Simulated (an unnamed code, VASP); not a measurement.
# Two plane-wave programs on TiS2

INCAR

```
  PREC = Accurate
  ENCUT = 500
  EDIFF = 1E-7
  ISMEAR = 0
  SIGMA = 0.1
  LREAL = False
  LASPH = True
  NELM = 120
  ALGO = Normal
  ISIF = 3
  LWAVE = False
  LCHARG = False
  GGA = PE
  IBRION = 2
  NSW = 70
  EDIFFG = -0.02
  GGA_COMPAT = False
  NELMIN = 4
```

The input KPOINTS:

```
Automatic mesh
0
Gamma
  18 18 8
```

File POSCAR:

```
TiS2
1.0
    3.4120010000      0.0000000000      0.0000000000
   -1.7060000000      2.9548790000      0.0000000000
    0.0000000000      0.0000000000      5.6950000000
Ti S
1 2
Direct
    0.0000000000      0.0000000000      0.0000000000
    0.3333330000      0.6666670000      0.2500000000
    0.6666670000      0.3333330000      0.7500000000
```

Input for the unnamed code:

```yaml
crystal:
  lattice:
    - [3.412001, 0.0, 0.0]
    - [-1.706, 2.954879, 0.0]
    - [0.0, 0.0, 5.695]
  atoms:
    - { symbol: Ti, position: [0.0, 0.0, 0.0] }
    - { symbol: S, position: [0.333333, 0.666667, 0.25] }
    - { symbol: S, position: [0.666667, 0.333333, 0.75] }
basis:
  ecutwfc: 420
kpoints:
  mp_grid: { grid: [18, 18, 8] }
hamiltonian:
  xc: pbe
scf:
  occupations: { method: gaussian, width: 0.1 }
output:
  forces: true
  stress: true
  eigenvalues: true
relax:
  adjacent_minimum: "off"
  f_tol: 0.02
  max_steps: 50
  cell: { stress_tol: 0.1 }
```

Alike in both runs: task relaxation of cell and atoms; functional PBE; k mesh 18 × 18 × 8; occupations gaussian, width 0.1 eV; no spin polarisation.

```csv
,VASP,unnamed code
version,VASP 6.6.1,unnamed code
potentials or method,"VASP PAW PBE potentials, release 64 (Ti_sv, S)","scalar-relativistic, plane waves, PAW"
plane-wave cutoff (eV),500,420
valence electrons in the cell,24,24
```

The unnamed code gave:

* gap on the k mesh at the Fermi level, each at its own relaxed structure (eV): none
* relaxed volume (Å³/atom): 22.10
* relaxed length of the cell vector where the two differ most in proportion (Å): 6.559

Q: Which values does VASP return?

A: gap on the k mesh at the Fermi level, each at its own relaxed structure (eV): none; relaxed volume (Å³/atom): 21.03; relaxed length of the cell vector where the two differ most in proportion (Å): 6.242.

A gap of «none» marks a metal or a gap that the smearing closes. One of these differences is far larger than is usual between the two programs; its cause wasn't traced. The unnamed code's warnings: structure snapped to symmetry.

How long it took:

|  | unnamed code | VASP |
| --- | --- | --- |
| wall time | 6.1 min | not given |
| run on | 1 thread | 1 core |
| processor | Intel Xeon at 2.5 GHz (Skylake/Cascade Lake) | AMD EPYC 9755 |
| launch command | `dft run input.yaml --threads 1 --pin off --max-ram 2560MiB --backend cpu --events-out ev --progress --plain --runs-dir out` | `mpirun -np 1 vasp_std > vasp.out` |

Each time is that of a single run on a host shared with other jobs, which can slow it. The unnamed code's time covers its whole relaxation, of 11 steps. The unnamed code was a development build. These times show the scale of the cost.
